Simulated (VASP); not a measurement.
# GaN (R3m) in VASP: further runs

The runs below take GaN through single point, with PBE.

All numbers are computed with VASP 6.6.1; they aren't measurements. Logs are shortened: lines on timing, memory, paths and dates and some standing lists are left out, and cuts for length are marked.

### Step 1. The cell of the first run

It takes space group R3m (No. 160, trigonal). Conventional cell: a = 3.187 Å, b = 3.187 Å, c = 7.806 Å, α = 90.00°, β = 90.00°, γ = 120.00°. Ga (site symmetry 3m) has 4 N at 1.87 to 2.25 Å within 2.5 Å. Within 2.5 Å of N (site symmetry 3m) lie 4 Ga at 1.87 to 2.25 Å.

### Step 2. Single point, PBE

INCAR reads:

```
PREC = Accurate
ENCUT = 520
EDIFF = 1E-6
ISMEAR = 0
SIGMA = 0.05
LREAL = False
LASPH = True
NELM = 100
ALGO = Normal
ISIF = 2
LWAVE = False
LCHARG = True
GGA = PE
LELF = True
LVHAR = True
NBANDS = 16
```

KPOINTS reads:

```
regular mesh
0
Gamma
  10 10 10
```

POSCAR reads:

```
GaN
1.0
    0.0000000000      2.2535006075      2.2535006075
    2.2535006075      0.0000000000      2.2535006075
    2.2535006075      2.2535006075      0.0000000000
Ga N
1 1
Direct
    0.0384302272      0.0384302272      0.0384302272
    0.7500000000      0.7500000000      0.7500000000
```

Potentials or basis: VASP PAW PBE potentials, release 64 (Ga_d, N).

Run with:

```
cat potpaw_PBE.64/Ga_d/POTCAR potpaw_PBE.64/N/POTCAR > POTCAR
mpirun -np 1 vasp_std > vasp.out
```

OUTCAR:

```text
PREC = Accurate
   ENCUT = 520
   EDIFF = 1E-6
   ISMEAR = 0
   LREAL = False
   LASPH = True
   NELM = 100
   ISIF = 2
   GGA = PE

 ion  position               nearest neighbor table
   1  0.038  0.038  0.038-   2 1.87   2 1.87   2 1.87   2 2.25
   2  0.750  0.750  0.750-   1 1.87   1 1.87   1 1.87   1 2.25

  LATTYP: Found a face centered cubic cell.
 ALAT       =     4.5070012150

  Lattice vectors:

 A1 = (   0.0000000000,   2.2535006075,   2.2535006075)
 A2 = (   2.2535006075,   0.0000000000,   2.2535006075)
 A3 = (   2.2535006075,   2.2535006075,   0.0000000000)

Analysis of symmetry for initial positions (statically):
=====================================================================
 Subroutine PRICEL returns:
 Original cell was already a primitive cell.

 Routine SETGRP: Setting up the symmetry group for a
 face centered cubic supercell.

 Subroutine GETGRP returns: Found  6 space group operations
 (whereof  6 operations were pure point group operations)
 out of a pool of 48 trial point group operations.

The static configuration has the point symmetry C_3v.

Analysis of symmetry for dynamics (positions and initial velocities):
=====================================================================
 Subroutine PRICEL returns:
 Original cell was already a primitive cell.

 Routine SETGRP: Setting up the symmetry group for a
 face centered cubic supercell.

 Subroutine GETGRP returns: Found  6 space group operations
 (whereof  6 operations were pure point group operations)
 out of a pool of 48 trial point group operations.

The dynamic configuration has the point symmetry C_3v.

 Subroutine INISYM returns: Found  6 space group operations
 (whereof  6 operations are pure point group operations),
 and found     1 'primitive' translations

----------------------------------------------------------------------------------------

                                     Primitive cell

  volume of cell :      22.8877

  direct lattice vectors                    reciprocal lattice vectors
     0.000000000  2.253500607  2.253500607    -0.221877020  0.221877020  0.221877020
     2.253500607  0.000000000  2.253500607     0.221877020 -0.221877020  0.221877020
     2.253500607  2.253500607  0.000000000     0.221877020  0.221877020 -0.221877020

  length of vectors
     3.186931122  3.186931122  3.186931122     0.384302272  0.384302272  0.384302272

  position of ions in fractional coordinates (direct lattice)
[... 78 lines left out ...]
   NELM   =    100;   NELMIN=  2; NELMDL= -5     # of ELM steps
   EDIFF  = 0.1E-05   stopping-criterion for ELM
   LREAL  =      F    real-space projection
   EDIFFG = 0.1E-04   stopping-criterion for IOM
   NSW    =      0    number of steps for IOM
   IBRION =     -1    ionic relax: 0-MD 1-quasi-New 2-CG
   NFREE  =      0    steps in history (QN), initial steepest desc. (CG)
   ISIF   =      2    stress and relaxation
   ISYM   =      2    0-nonsym 1-usesym 2-fastsym
   POTIM  = 0.5000    time-step for ionic-motion
   TEBEG  =    0.0;   TEEND  =   0.0 temperature during run
   PSTRESS=    0.0 pullay stress
   NELECT =      18.0000    total number of electrons
   NUPDOWN=      -1.0000    fix difference up-down
   EMIN   =  10.00;   EMAX   =-10.00  energy-range for DOS
   EFERMI =   0.00;   METHOD = LEGACY
   ISMEAR =     0;   SIGMA  =   0.05  broadening in eV -4-tet -1-fermi 0-gaus
   EFERMI_NEDOS =   21; number of points for ismear=-14 and -15
   IALGO  =     38    algorithm
   IMIX   =      4    mixing-type and parameters
     AMIX     =   0.40;   BMIX     =  1.00
     AMIX_MAG =   1.60;   BMIX_MAG =  1.00
  volume/ion in A,a.u.               =      11.44        77.23
  Fermi-wavevector in a.u.,A,eV,Ry     =   1.511117  2.855596 31.068543  2.283473
  Thomas-Fermi vector in A             =   2.621216
   LORBIT       =      0    0 simple, 1 ext, 2 COOP (PROOUT), +10 PAW based schemes
   GGA     = PE    functional components
   LHFCALC =     F    Hartree Fock is set to
   AEXX    =    0.0000 exact exchange contribution
   IVDW    =     0    specifies the selected vdW correction
   LEPSILON=     F    determine dielectric tensor
   LRPA    =     F    only Hartree local field effects (RPA)
 non-spin polarized calculation
 Gauss-broadening in eV      SIGMA  =   0.05
  energy-cutoff  :      520.00
  volume of cell :       22.89
 maximum number of plane-waves:       636
   NGX = 11   NGY = 11   NGZ = 11

 number of electron      18.0000003 magnetization

 Free energy of the ion-electron system (eV)
  ---------------------------------------------------
  ext. energy  EPLUGINS =         0.00000000
  ---------------------------------------------------
  free energy    TOTEN  =       -11.81580388 eV

  energy without entropy =      -11.81580388  energy(sigma->0) =      -11.81580388

 E-fermi :   5.8808     XC(G=0): -11.6702

 val. band max:        5.6228389715   @ k =   0.0000   0.0000   0.0000
 cond. band min:       7.0343991682   @ k =   0.0000   0.0000   0.0000
 fundamental gap:      1.4115601967
 Fermi energy:         5.8808202656

 k-point     1 :       0.0000    0.0000    0.0000
  band No.  band energies     occupation
      1     -10.8390      2.00000
      2      -8.3032      2.00000
      3      -8.3032      2.00000
      4      -8.0591      2.00000
      5      -7.9645      2.00000
      6      -7.9645      2.00000
[... 433 lines left out ...]
      3      -8.2272      2.00000
      4      -7.9510      2.00000
      5      -7.9222      2.00000
      6      -6.6401      2.00000
[... 8 lines left out ...]
     15      24.2770      0.00000
     16      26.2766      0.00000

 [... further k-points ...]

------------------------ aborting loop because EDIFF is reached ----------------------------------------

  FORCE on cell =-STRESS in cart. coord.  units (eV):
  Direction    XX          YY          ZZ          XY          YZ          ZX
  --------------------------------------------------------------------------------------
  -------------------------------------------------------------------------------------
  Total        1.4242478      1.4242478      1.4242478     -0.6505949     -0.6505949     -0.6505949
  in kB       99.6995303     99.6995303     99.6995303    -45.5426371    -45.5426371    -45.5426371
  external PRESSURE =      99.6995303 kB  Pullay stress =       0.0000000 kB

 VOLUME and BASIS-vectors are now :
 -----------------------------------------------------------------------------
  energy-cutoff  :      520.00
  volume of cell :       22.89
      direct lattice vectors                 reciprocal lattice vectors
     0.000000000  2.253500607  2.253500607    -0.221877020  0.221877020  0.221877020
     2.253500607  0.000000000  2.253500607     0.221877020 -0.221877020  0.221877020
     2.253500607  2.253500607  0.000000000     0.221877020  0.221877020 -0.221877020

 POSITION                                       TOTAL-FORCE (eV/Angst)
 -----------------------------------------------------------------------------------
      0.17321      0.17321      0.17321        -0.919523     -0.919523     -0.919523
      3.38025      3.38025      3.38025         0.919523      0.919523      0.919523
 -----------------------------------------------------------------------------------
    total drift:                               -0.000077     -0.000077     -0.000077

  FREE ENERGIE OF THE ION-ELECTRON SYSTEM (eV)
  ---------------------------------------------------
  free  energy   TOTEN  =       -11.8158038841 eV

  energy  without entropy=      -11.8158038841  energy(sigma->0) =      -11.81580388
```

stdout:

```text
POSCAR found type information on POSCAR GaN
 POSCAR found :  2 types and       2 ions
 scaLAPACK will be used
 LDA part: xc-table for (Slater+PW92), standard interpolation
 POSCAR, INCAR and KPOINTS ok, starting setup
 FFT: planning ... GRIDC
 FFT: planning ... GRID_SOFT
 FFT: planning ... GRID
 WAVECAR not read
 entering main loop
```

Wall time 18 s (1 thread of Intel Xeon 6975P-C, shared host); peak memory 0.17 GiB.

Results:

- Free energy: -11.8158 eV
- Pressure: 10.0 GPa
- Largest force: 1.593 eV/Å
- Band gap on the k mesh: 1.41 eV, direct

Forces in eV/Å, atoms in the order of the input:
```
Ga  -0.920 -0.920 -0.920
N    0.920  0.920  0.920
```

Caveat: the cell differs from its parent crystal (all Ga atoms moved -0.300 Å, as atom 1 towards its neighbour atom 2 (N) at 1.952 Å); forces of over 1 eV/Å act on the atoms, so gaps and moduli don't describe the material at rest.

### Step 3. Single point, PBE

INCAR reads:

```
  PREC = Accurate
  ENCUT = 520
  EDIFF = 1E-6
  ISMEAR = 0
  SIGMA = 0.05
  LREAL = False
  LASPH = True
  NELM = 60
  ALGO = Normal
  ISIF = 2
  LWAVE = False
  LCHARG = True
  GGA = PE
  LELF = True
  LVHAR = True
  NBANDS = 16
```

KPOINTS reads:

```
Automatic mesh
0
Gamma
  10 10 10
```

Changes to POSCAR since step 2:

```diff
@@ -8,3 +8,3 @@
 Direct
-    0.0384302272      0.0384302272      0.0384302272
+    0.0288226704      0.0288226704      0.0288226704
     0.7500000000      0.7500000000      0.7500000000
```

Potentials or basis: VASP PAW PBE potentials, release 64 (Ga_d, N).

Run with:

```
cat potpaw_PBE.64/Ga_d/POTCAR potpaw_PBE.64/N/POTCAR > POTCAR
mpirun -np 1 vasp_std > vasp.out
```

OUTCAR:

```text
PREC = Accurate
   ENCUT = 520
   EDIFF = 1E-6
   ISMEAR = 0
   LREAL = False
   LASPH = True
   NELM = 60
   ISIF = 2
   GGA = PE

 ion  position               nearest neighbor table
   1  0.029  0.029  0.029-   2 1.89   2 1.89   2 1.89   2 2.18
   2  0.750  0.750  0.750-   1 1.89   1 1.89   1 1.89   1 2.18

  LATTYP: Found a face centered cubic cell.
 ALAT       =     4.5070012150

  Lattice vectors:

 A1 = (   0.0000000000,   2.2535006075,   2.2535006075)
[... 641 lines left out ...]

------------------------ aborting loop because EDIFF is reached ----------------------------------------

  FORCE on cell =-STRESS in cart. coord.  units (eV):
  Direction    XX          YY          ZZ          XY          YZ          ZX
  --------------------------------------------------------------------------------------
  -------------------------------------------------------------------------------------
  Total        1.1855825      1.1855825      1.1855825     -0.6077740     -0.6077740     -0.6077740
  in kB       82.9925953     82.9925953     82.9925953    -42.5451117    -42.5451117    -42.5451117
  external PRESSURE =      82.9925953 kB  Pullay stress =       0.0000000 kB

 VOLUME and BASIS-vectors are now :
 -----------------------------------------------------------------------------
  energy-cutoff  :      520.00
  volume of cell :       22.89
      direct lattice vectors                 reciprocal lattice vectors
     0.000000000  2.253500607  2.253500607    -0.221877020  0.221877020  0.221877020
     2.253500607  0.000000000  2.253500607     0.221877020 -0.221877020  0.221877020
     2.253500607  2.253500607  0.000000000     0.221877020  0.221877020 -0.221877020

 POSITION                                       TOTAL-FORCE (eV/Angst)
 -----------------------------------------------------------------------------------
      0.12990      0.12990      0.12990        -0.865994     -0.865994     -0.865994
      3.38025      3.38025      3.38025         0.865994      0.865994      0.865994
 -----------------------------------------------------------------------------------
    total drift:                               -0.000206     -0.000206     -0.000206

  FREE ENERGIE OF THE ION-ELECTRON SYSTEM (eV)
  ---------------------------------------------------
  free  energy   TOTEN  =       -11.9326891860 eV

  energy  without entropy=      -11.9326891860  energy(sigma->0) =      -11.93268919
```

OSZICAR:

```text
N       E                     dE             d eps       ncg     rms          rms(c)
DAV:   1     0.897305571236E+02    0.89731E+02   -0.87933E+03  3976   0.208E+03
DAV:   2    -0.759423911551E+01   -0.97325E+02   -0.90398E+02  4272   0.343E+02
DAV:   3    -0.139471527302E+02   -0.63529E+01   -0.63265E+01  4304   0.741E+01
DAV:   4    -0.140236871599E+02   -0.76534E-01   -0.76526E-01  4656   0.872E+00
DAV:   5    -0.140247333854E+02   -0.10462E-02   -0.10462E-02  4464   0.912E-01    0.788E+00
DAV:   6    -0.119332611163E+02    0.20915E+01   -0.52894E+00  5664   0.416E+01    0.272E+00
DAV:   7    -0.119416871867E+02   -0.84261E-02   -0.33263E-01  3952   0.670E+00    0.179E+00
DAV:   8    -0.119365829315E+02    0.51043E-02   -0.59507E-02  4240   0.356E+00    0.780E-01
DAV:   9    -0.119324297772E+02    0.41532E-02   -0.15030E-02  5712   0.276E+00    0.199E-01
DAV:  10    -0.119327501707E+02   -0.32039E-03   -0.14185E-03  4192   0.502E-01    0.823E-02
DAV:  11    -0.119326846918E+02    0.65479E-04   -0.21862E-04  5664   0.218E-01    0.954E-03
DAV:  12    -0.119326893468E+02   -0.46551E-05   -0.21157E-05  4136   0.514E-02    0.802E-03
DAV:  13    -0.119326891860E+02    0.16086E-06   -0.74251E-07  3320   0.120E-02
   1 F= -.11932689E+02 E0= -.11932689E+02  d E =-.817532E-20
```

It took 19 s on 1 thread of Intel Xeon 6975P-C, shared host; peak memory 0.17 GiB.

What came out:

* Free energy: -11.9327 eV
* Pressure: 8.3 GPa
* Largest force: 1.500 eV/Å
* Band gap on the k mesh: 1.42 eV, direct

Forces in eV/Å, atoms in the order of the input:
```
Ga  -0.866 -0.866 -0.866
N    0.866  0.866  0.866
```

Levels at points of the mesh, in eV from the valence-band top:
```tsv
k point	band 5	band 6	band 7	band 8	band 9	band 10	band 11	band 12	band 13	band 14
(0.00, 0.00, 0.00)	-13.52	-13.52	-0.56	-0.56	0.00	1.42	10.04	10.22	10.22	17.03
(0.50, 0.00, 0.00)	-13.45	-12.18	-7.58	-1.84	-0.70	4.38	8.26	9.39	11.30	15.09
(0.50, 0.50, 0.50)	-13.48	-12.24	-6.68	-1.29	-1.29	4.02	8.23	9.72	9.72	15.30
(0.50, 0.50, 0.00)	-13.43	-11.79	-6.49	-3.22	-2.67	2.92	6.19	11.26	13.73	13.91
```

Caveat: the cell differs from its parent crystal (all Ga atoms moved -0.225 Å, as atom 1 towards its neighbour atom 2 (N) at 1.952 Å); forces of over 1 eV/Å act on the atoms, so gaps and moduli don't describe the material at rest.
